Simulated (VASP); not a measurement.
A run of VASP 6.6.1 is set up as follows.

Contents of INCAR:

```
PREC = Accurate
ENCUT = 500
EDIFF = 1E-6
ISMEAR = -1
SIGMA = 0.1
LREAL = False
LASPH = True
NELM = 120
ALGO = Normal
ISIF = 2
LWAVE = False
LCHARG = False
GGA = CA
NBANDS = 10
GGA_COMPAT = False
```

File KPOINTS:

```
Automatic mesh
0
Gamma
  17 17 17
```

POSCAR

```
Cl
1.0
    0.0000000000      1.7745583052      1.7745583052
    1.7745583052      0.0000000000      1.7745583052
    1.7745583052      1.7745583052      0.0000000000
Cl
1
Direct
    0.0000000000      0.0000000000      0.0000000000
```

Potentials or basis: VASP PAW LDA potentials, release 64 (Cl).

The run is started by

```sh
$ cat potpaw_LDA.64/Cl/POTCAR > POTCAR
$ mpirun -np 1 vasp_std > vasp.out
```

(1) Predict the band gap on the k mesh.

(2) Estimate the pressure.

Results:

(1) zero (an odd number of electrons rules out a gap without spin polarisation).

(2) 80.5 GPa.

Caveat: the cell stands under pressure; an odd number of electrons without spin polarisation forces a metal; a magnetic or distorted state may lie lower.

Cost: the LDA single point behind this took 19 s of wall time on one MPI rank of Intel Xeon 8481C. The host was shared with other jobs.
